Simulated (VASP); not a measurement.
# Na2S (Fm-3m) in VASP: further runs

The runs below take Na2S through elastic constants, with PBEsol.

Everything below comes from runs of VASP 6.6.1. Logs are shortened: lines on timing, memory, paths and dates and some standing lists are left out, and cuts for length are marked.

## 1. The cell of the first run

It takes space group Fm-3m (No. 225, cubic). The conventional cell has a = 5.926 Å, b = 5.926 Å, c = 5.926 Å, α = 90.00°, β = 90.00°, γ = 90.00°. Na (site symmetry -43m) has 4 S at 2.57 Å and 6 Na at 2.96 Å within 3.4 Å. Within 3.4 Å of S (site symmetry m-3m) lie 8 Na at 2.57 Å.

## 2. Elastic constants, PBEsol

Input file INCAR:

```
ALGO = Normal
EDIFF = 1E-8
ENCUT = 500
GGA = PS
GGA_COMPAT = False
IBRION = 6
ISIF = 3
ISMEAR = 0
LASPH = True
LCHARG = False
LREAL = False
LWAVE = False
NBANDS = 17
NELM = 120
NFREE = 2
NSW = 1
POTIM = 0.015
PREC = Accurate
SIGMA = 0.01
```

Input file KPOINTS:

```
k-points
0
Gamma
  6 6 6
```

Input file POSCAR:

```
Na2S
1.0
    0.0000000000      2.9628299473      2.9628299473
    2.9628299473      0.0000000000      2.9628299473
    2.9628299473      2.9628299473      0.0000000000
Na S
2 1
Direct
    0.2500000000      0.2500000000      0.2500000000
    0.7500000000      0.7500000000      0.7500000000
    0.0000000000      0.0000000000      0.0000000000
```

Potentials or basis: VASP PAW PBE potentials, release 64 (Na_pv, S).

Started as:

```console
cat potpaw_PBE.64/Na_pv/POTCAR potpaw_PBE.64/S/POTCAR > POTCAR
mpirun -np 1 vasp_std > vasp.out
```

OUTCAR:

```text
EDIFF = 1E-8
   ENCUT = 500
   GGA = PS
   IBRION = 6
   ISIF = 3
   ISMEAR = 0
   LASPH = True
   LREAL = False
   NELM = 120
   NFREE = 2
   NSW = 1
   POTIM = 0.015
   PREC = Accurate

 ion  position               nearest neighbor table
   1  0.250  0.250  0.250-   3 2.57   3 2.57   3 2.57   3 2.57
   2  0.750  0.750  0.750-   3 2.57   3 2.57   3 2.57   3 2.57
   3  0.000  0.000  0.000-   2 2.57   2 2.57   2 2.57   1 2.57   2 2.57   1 2.57   1 2.57   1 2.57

  LATTYP: Found a face centered cubic cell.
 ALAT       =     5.9256598946

  Lattice vectors:

 A1 = (   0.0000000000,   2.9628299473,   2.9628299473)
 A2 = (   2.9628299473,   0.0000000000,   2.9628299473)
 A3 = (   2.9628299473,   2.9628299473,   0.0000000000)

Analysis of symmetry for initial positions (statically):
=====================================================================
 Subroutine PRICEL returns:
 Original cell was already a primitive cell.

 Routine SETGRP: Setting up the symmetry group for a
 face centered cubic supercell.

 Subroutine GETGRP returns: Found 48 space group operations
 (whereof 48 operations were pure point group operations)
 out of a pool of 48 trial point group operations.

The static configuration has the point symmetry O_h .

Analysis of symmetry for dynamics (positions and initial velocities):
=====================================================================
 Subroutine PRICEL returns:
 Original cell was already a primitive cell.

 Routine SETGRP: Setting up the symmetry group for a
 face centered cubic supercell.

 Subroutine GETGRP returns: Found 48 space group operations
 (whereof 48 operations were pure point group operations)
 out of a pool of 48 trial point group operations.

The dynamic configuration has the point symmetry O_h .

 Subroutine INISYM returns: Found 48 space group operations
 (whereof 48 operations are pure point group operations),
 and found     1 'primitive' translations

----------------------------------------------------------------------------------------

                                     Primitive cell

  volume of cell :      52.0176

  direct lattice vectors                    reciprocal lattice vectors
     0.000000000  2.962829947  2.962829947    -0.168757576  0.168757576  0.168757576
     2.962829947  0.000000000  2.962829947     0.168757576 -0.168757576  0.168757576
     2.962829947  2.962829947  0.000000000     0.168757576  0.168757576 -0.168757576

  length of vectors
     4.190074294  4.190074294  4.190074294     0.292296696  0.292296696  0.292296696

  position of ions in fractional coordinates (direct lattice)
     0.250000000  0.250000000  0.250000000
     0.750000000  0.750000000  0.750000000
     0.000000000  0.000000000  0.000000000

  ion indices of the primitive-cell ions
   primitive index   ion index
                 1           1
                 2           2
                 3           3

----------------------------------------------------------------------------------------

 KPOINTS: k-points

Automatic generation of k-mesh.
[... 95 lines left out ...]
   NGX = 15   NGY = 15   NGZ = 15

--------------------------------------- Ionic step        1  -------------------------------------------

 number of electron      20.0000019 magnetization

 Free energy of the ion-electron system (eV)
  ---------------------------------------------------
  ext. energy  EPLUGINS =         0.00000000
  ---------------------------------------------------
  free energy    TOTEN  =        -9.74835471 eV

  energy without entropy =       -9.74835471  energy(sigma->0) =       -9.74835471

------------------------ aborting loop because EDIFF is reached ----------------------------------------

  FORCE on cell =-STRESS in cart. coord.  units (eV):
  Direction    XX          YY          ZZ          XY          YZ          ZX
  --------------------------------------------------------------------------------------
  -------------------------------------------------------------------------------------
  Total        4.9411617      4.9411617      4.9411617     -0.0000000     -0.0000000      0.0000000
  in kB      152.1911768    152.1911768    152.1911768     -0.0000000     -0.0000000      0.0000000
  external PRESSURE =     152.1911768 kB  Pullay stress =       0.0000000 kB
[... 92 lines left out ...]
  FREE ENERGIE OF THE ION-ELECTRON SYSTEM (eV)
  ---------------------------------------------------
  free  energy   TOTEN  =        -9.6700993587 eV

  energy  without entropy=       -9.6700993587  energy(sigma->0) =       -9.67009936

[... ionic steps 4 to 14 ...]

--------------------------------------- Ionic step       15  -------------------------------------------

 number of electron      20.0000014 magnetization

------------------------ aborting loop because EDIFF is reached ----------------------------------------
[... 69 lines left out ...]
--------------------------------------- Ionic step       17  -------------------------------------------

 number of electron      20.0000019 magnetization

 Free energy of the ion-electron system (eV)
  ---------------------------------------------------
  ext. energy  EPLUGINS =         0.00000000
  ---------------------------------------------------
  free energy    TOTEN  =        -9.74748621 eV

  energy without entropy =       -9.74748621  energy(sigma->0) =       -9.74748621

 E-fermi :   1.7021     XC(G=0):  -9.1588

 val. band max:        1.6465374379   @ k =   0.0000   0.0000   0.0000
 cond. band min:       5.1076207636   @ k =   0.0000   0.0000   0.0000
 fundamental gap:      3.4610833257
 Fermi energy:         1.7020610746

 k-point     1 :       0.0000    0.0000    0.0000
  band No.  band energies     occupation
      1     -19.9601      2.00000
      2     -19.9601      2.00000
      3     -19.9601      2.00000
      4     -19.8242      2.00000
      5     -19.8242      2.00000
      6     -19.8242      2.00000
[... 457 lines left out ...]
      4     -19.8508      2.00000
      5     -19.8425      2.00000
      6     -19.7944      2.00000
[... 9 lines left out ...]
     16      12.8921      0.00000
     17      16.8868      0.00000

 [... further k-points ...]
[... 5 lines left out ...]
  --------------------------------------------------------------------------------------
  -------------------------------------------------------------------------------------
  Total        4.9413545      4.9450118      4.9450118      0.0000000      0.0000000     -0.0000000
  in kB      152.1971148    152.3097632    152.3097632      0.0000000      0.0000000     -0.0000000
  external PRESSURE =     152.2722138 kB  Pullay stress =       0.0000000 kB
[... 18 lines left out ...]
  FREE ENERGIE OF THE ION-ELECTRON SYSTEM (eV)
  ---------------------------------------------------
  free  energy   TOTEN  =        -9.7474862089 eV

  energy  without entropy=       -9.7474862089  energy(sigma->0) =       -9.74748621

 INTERNAL STRAIN TENSORS FROM STRAINED CELLS
 ============================================

 INTERNAL STRAIN TENSOR FOR ION    1 for displacements in x,y,z  (eV/Angst):
          X           Y           Z          XY          YZ          ZX
  --------------------------------------------------------------------------------
  x     0.00000     0.00000     0.00000    -0.00000    -6.09129     0.00000
  y     0.00000     0.00000     0.00000     0.00000     0.00000    -6.09171
  z     0.00000     0.00000     0.00000    -6.09061    -0.00000    -0.00000

 INTERNAL STRAIN TENSORS FROM DISPLACED ATOMS
 ============================================

 INTERNAL STRAIN TENSOR FOR ION    1 for displacements in x,y,z  (eV/Angst):
          X           Y           Z          XY          YZ          ZX
  --------------------------------------------------------------------------------
  x     0.00000     0.00000     0.00000     0.00000    -6.08939     0.00000
  y     0.00000     0.00000     0.00000     0.00000     0.00000    -6.08939
  z     0.00000     0.00000     0.00000    -6.08939     0.00000     0.00000

 INTERNAL STRAIN TENSOR FOR ION    3 for displacements in x,y,z  (eV/Angst):
          X           Y           Z          XY          YZ          ZX
  --------------------------------------------------------------------------------
  x     0.00000     0.00000     0.00000     0.00000     0.00000     0.00000
  y     0.00000     0.00000     0.00000     0.00000     0.00000     0.00000
  z     0.00000     0.00000     0.00000     0.00000     0.00000     0.00000

 Eigenvectors and eigenvalues of the dynamical matrix
 ----------------------------------------------------

   1 f  =    9.998371 THz    62.821616 2PiTHz  333.509750 cm-1    41.349920 meV
             X         Y         Z           dx          dy          dz
      1.481415  1.481415  1.481415     0.332330   -0.309061    0.000000
      4.444245  4.444245  4.444245     0.332330   -0.309061   -0.000000
      0.000000  0.000000  0.000000    -0.561555    0.522237    0.000000
[... 43 lines left out ...]
   9 f/i=    0.010806 THz     0.067894 2PiTHz    0.360439 cm-1     0.044689 meV
             X         Y         Z           dx          dy          dz
      1.481415  1.481415  1.481415     0.539761   -0.051920   -0.000000
      4.444245  4.444245  4.444245     0.539761   -0.051920    0.000000
      0.000000  0.000000  0.000000     0.638864   -0.061453    0.000000

--------------------------------------------------------------------------------------------------------

 ELASTIC MODULI CONTR FROM IONIC RELAXATION (kBar)
 Direction    XX          YY          ZZ          XY          YZ          ZX
 --------------------------------------------------------------------------------
 XX           0.0000      0.0000      0.0000      0.0000      0.0000      0.0000
 YY           0.0000      0.0000      0.0000      0.0000      0.0000      0.0000
 ZZ           0.0000      0.0000      0.0000      0.0000      0.0000      0.0000
 XY           0.0000      0.0000      0.0000   -364.4771     -0.0000      0.0000
 YZ           0.0000      0.0000      0.0000     -0.0000   -364.4771      0.0000
 ZX           0.0000      0.0000      0.0000      0.0000      0.0000   -364.4771
 --------------------------------------------------------------------------------

 TOTAL ELASTIC MODULI (kBar)
 Direction    XX          YY          ZZ          XY          YZ          ZX
 --------------------------------------------------------------------------------
 XX         967.7504    612.3310    612.3310      0.0000     -0.0000      0.0000
 YY         612.3310    967.7504    612.3310     -0.0000     -0.0000      0.0000
 ZZ         612.3310    612.3310    967.7504      0.0000     -0.0000      0.0000
 XY           0.0000     -0.0000      0.0000    205.2981     -0.0000      0.0000
 YZ          -0.0000     -0.0000     -0.0000     -0.0000    205.2981      0.0000
 ZX           0.0000      0.0000      0.0000      0.0000      0.0000    205.2981
 --------------------------------------------------------------------------------
```

Run time: 3 min. Hardware: 1 thread of Intel Xeon 6975P-C (Granite Rapids), shared host; peak memory 0.23 GiB.

Results:

```yaml
Elastic_constants_C11_C12_C44: 112, 76, 21 GPa
Voigt_bulk_modulus: 88 GPa
Highest_phonon_frequency_at_Γ_LO-TO_splitting_left_out: 334 cm⁻¹
```

Phonon frequencies in cm⁻¹ (negative: imaginary):
| q point | frequencies |
| --- | --- |
| (0.000, 0.000, 0.000) | 0 0 0 272 272 272 334 334 334 |

Elastic tensor in Voigt notation (GPa, in the Cartesian axes of the cell as first typed):
```
112  76  76   0   0   0
 76 112  76   0   0   0
 76  76 112   0   0   0
  0   0   0  21   0   0
  0   0   0   0  21   0
  0   0   0   0   0  21
```

Clamped-ion elastic tensor (GPa):
```
112  76  76   0   0   0
 76 112  76   0   0   0
 76  76 112   0   0   0
  0   0   0  57   0   0
  0   0   0   0  57   0
  0   0   0   0   0  57
```

On the elastic constants: the cell is under a pressure of 15.2 GPa, the mean of the first three numbers on the first "in kB" line of OUTCAR. VASP's IBRION = 6 tables leave the pressure out of the nine constants of the upper-left block (C11, C12, …, C33). This is a convention, and it matters only for a stressed cell: the moduli and the test of stability need the slopes of stress against strain, which include it. So 15.2 GPa was added to those nine, and the others, such as C44, are unchanged. That makes C11 112 GPa in place of 97, and the Voigt bulk modulus 88 GPa in place of 73. The table in the OUTCAR excerpt is as VASP printed it.

Caveat: the cell is under stress, which shifts elastic constants; the PAW data sets were made with another functional, which shifts forces and pressure a little.

## 3. Elastic constants, PBEsol

This run uses another cell than the first one, of 18.50 Å³/atom.

Input file INCAR:

```
ALGO = Normal ; EDIFF = 1E-8
ENCUT = 500 ; GGA = PS
GGA_COMPAT = F ; IBRION = 6
ISIF = 3 ; ISMEAR = 0
LASPH = T ; LCHARG = F
LREAL = F ; LWAVE = F
NELM = 120 ; NFREE = 2
NSW = 1 ; POTIM = 0.015
PREC = Accurate ; SIGMA = 0.01
```

KPOINTS is that of step 2.

Input file POSCAR:

```
Na2S
1.0
    0.0000000000      3.0273672604      3.0273672604
    3.0273672604      0.0000000000      3.0273672604
    3.0273672604      3.0273672604      0.0000000000
Na S
2 1
Direct
    0.2500000000      0.2500000000      0.2500000000
    0.7500000000      0.7500000000      0.7500000000
    0.0000000000      0.0000000000      0.0000000000
```

Potentials or basis: VASP PAW PBE potentials, release 64 (Na_pv, S).

Started as:

```console
cat potpaw_PBE.64/Na_pv/POTCAR potpaw_PBE.64/S/POTCAR > POTCAR
mpirun -np 1 vasp_std > vasp.out
```

OUTCAR:

```text
EDIFF = 1E-8
   ENCUT = 500
   GGA = PS
   IBRION = 6
   ISIF = 3
   ISMEAR = 0
   LASPH = T
   LREAL = F
   NELM = 120
   NFREE = 2
   NSW = 1
   POTIM = 0.015
   PREC = Accurate

 ion  position               nearest neighbor table
   1  0.250  0.250  0.250-   3 2.62   3 2.62   3 2.62   3 2.62
   2  0.750  0.750  0.750-   3 2.62   3 2.62   3 2.62   3 2.62
[... 1277 lines left out ...]
      0.000000  0.000000  0.000000    -0.301927   -0.706344    0.001608
[... 43 lines left out ...]
   9 f/i=    0.008668 THz     0.054461 2PiTHz    0.289123 cm-1     0.035847 meV
             X         Y         Z           dx          dy          dz
      1.513684  1.513684  1.513684    -0.003059   -0.015918   -0.542936
      4.541051  4.541051  4.541051    -0.003059   -0.015918   -0.542936
      0.000000  0.000000  0.000000    -0.003605   -0.018762   -0.639962

--------------------------------------------------------------------------------------------------------

 ELASTIC MODULI CONTR FROM IONIC RELAXATION (kBar)
 Direction    XX          YY          ZZ          XY          YZ          ZX
 --------------------------------------------------------------------------------
 XX          -0.0000      0.0000     -0.0000      0.0000      0.0000      0.0000
 YY           0.0000     -0.0000      0.0000      0.0000      0.0000     -0.0000
 ZZ          -0.0000      0.0000     -0.0000      0.0000      0.0000      0.0000
 XY           0.0000      0.0000      0.0000   -244.5010      0.0000     -0.0000
 YZ           0.0000      0.0000      0.0000      0.0000   -244.5010      0.0000
 ZX           0.0000     -0.0000      0.0000     -0.0000      0.0000   -244.5010
 --------------------------------------------------------------------------------

 TOTAL ELASTIC MODULI (kBar)
 Direction    XX          YY          ZZ          XY          YZ          ZX
 --------------------------------------------------------------------------------
 XX         851.6038    470.8994    470.8994      0.0000      0.0000     -0.0000
 YY         470.8994    851.6038    470.8994      0.0000      0.0000     -0.0000
 ZZ         470.8994    470.8994    851.6038      0.0000      0.0000      0.0000
 XY           0.0000      0.0000      0.0000    214.3525      0.0000     -0.0000
 YZ           0.0000      0.0000      0.0000      0.0000    214.3525      0.0000
 ZX          -0.0000     -0.0000      0.0000     -0.0000      0.0000    214.3525
 --------------------------------------------------------------------------------
```

Run time: 2.5 min. Hardware: 1 thread of Intel Xeon 6975P-C (Granite Rapids), shared host; peak memory 0.22 GiB.

Results:

* Elastic constants C11, C12, C44: 95, 57, 21 GPa
* Voigt bulk modulus: 70 GPa
* Highest phonon frequency at Γ, LO-TO splitting left out: 301 cm⁻¹

Phonon frequencies in cm⁻¹ (negative: imaginary):
```tsv
q point	frequencies
(0.000, 0.000, 0.000)	0 0 0 250 250 250 301 301 301
```

Elastic tensor in Voigt notation (GPa, in the Cartesian axes of the cell as first typed):
```
95 57 57  0  0  0
57 95 57  0  0  0
57 57 95  0  0  0
 0  0  0 21  0  0
 0  0  0  0 21  0
 0  0  0  0  0 21
```

Clamped-ion elastic tensor (GPa):
```
95 57 57  0  0  0
57 95 57  0  0  0
57 57 95  0  0  0
 0  0  0 46  0  0
 0  0  0  0 46  0
 0  0  0  0  0 46
```

On the elastic constants: here the cell is under a pressure of 10.2 GPa, so 10.2 GPa was added to the nine constants of the upper-left block (C11, C12, …, C33). That makes C11 95 GPa in place of 85, and the Voigt bulk modulus 70 GPa in place of 60. The table in the OUTCAR excerpt is as VASP printed it.

Caveat: the cell is under stress, which shifts elastic constants; the PAW data sets were made with another functional, which shifts forces and pressure a little.

## 4. Elastic constants, PBEsol

This run uses another cell than the first one, of 19.40 Å³/atom.

Input file INCAR:

```
SYSTEM = Na2S
ALGO     = Normal         ! electronic algorithm
EDIFF    = 1E-8           ! SCF threshold, eV
ENCUT    = 500            ! plane-wave cutoff, eV
GGA      = PS             ! functional
GGA_COMPAT= .False.      
IBRION   = 6              ! ionic algorithm
ISIF     = 3              ! what is computed and relaxed
ISMEAR   = 0              ! smearing method
LASPH    = .True.         ! aspherical terms in the spheres
LCHARG   = .False.        ! write CHGCAR
LREAL    = .False.        ! projectors in reciprocal space
LWAVE    = .False.        ! write WAVECAR
NELM     = 120            ! most SCF steps
NFREE    = 2            
NSW      = 1              ! ionic steps
POTIM    = 0.015          ! step
PREC     = Accurate       ! precision mode
SIGMA    = 0.01           ! smearing width, eV
```

Input file KPOINTS:

```
k-points
0
Gamma
  6 6 6
  0 0 0
```

Input file POSCAR:

```
Na2S
1.0
    0.0000000000      3.0759749212      3.0759749212
    3.0759749212      0.0000000000      3.0759749212
    3.0759749212      3.0759749212      0.0000000000
Na S
2 1
Direct
    0.2500000000      0.2500000000      0.2500000000
    0.7500000000      0.7500000000      0.7500000000
    0.0000000000      0.0000000000      0.0000000000
```

Started as:

```console
cat potpaw_PBE.64/Na_pv/POTCAR potpaw_PBE.64/S/POTCAR > POTCAR
mpirun -np 1 vasp_std > vasp.out
```

It took 2.4 min on 1 thread of Intel Xeon 6975P-C (Granite Rapids), shared host; peak memory 0.22 GiB.

Results (log left out):

* Elastic constants C11, C12, C44: 85, 46, 22 GPa
* Voigt bulk modulus: 59 GPa
* Highest phonon frequency at Γ, LO-TO splitting left out: 278 cm⁻¹

Phonon frequencies in cm⁻¹ (negative: imaginary):
```tsv
q point	frequencies
(0.000, 0.000, 0.000)	0 0 0 235 235 235 278 278 278
```

Elastic tensor in Voigt notation (GPa, in the Cartesian axes of the cell as first typed):
```
85 46 46  0  0  0
46 85 46  0  0  0
46 46 85  0  0  0
 0  0  0 22  0  0
 0  0  0  0 22  0
 0  0  0  0  0 22
```

Clamped-ion elastic tensor (GPa):
```
85 46 46  0  0  0
46 85 46  0  0  0
46 46 85  0  0  0
 0  0  0 39  0  0
 0  0  0  0 39  0
 0  0  0  0  0 39
```

On the elastic constants: here the cell is under a pressure of 7.1 GPa, so 7.1 GPa was added to the nine constants of the upper-left block (C11, C12, …, C33). That makes C11 85 GPa in place of 78, and the Voigt bulk modulus 59 GPa in place of 52.

Caveat: the cell is under stress, which shifts elastic constants; the PAW data sets were made with another functional, which shifts forces and pressure a little.

(Continued in part 2 of 2.)
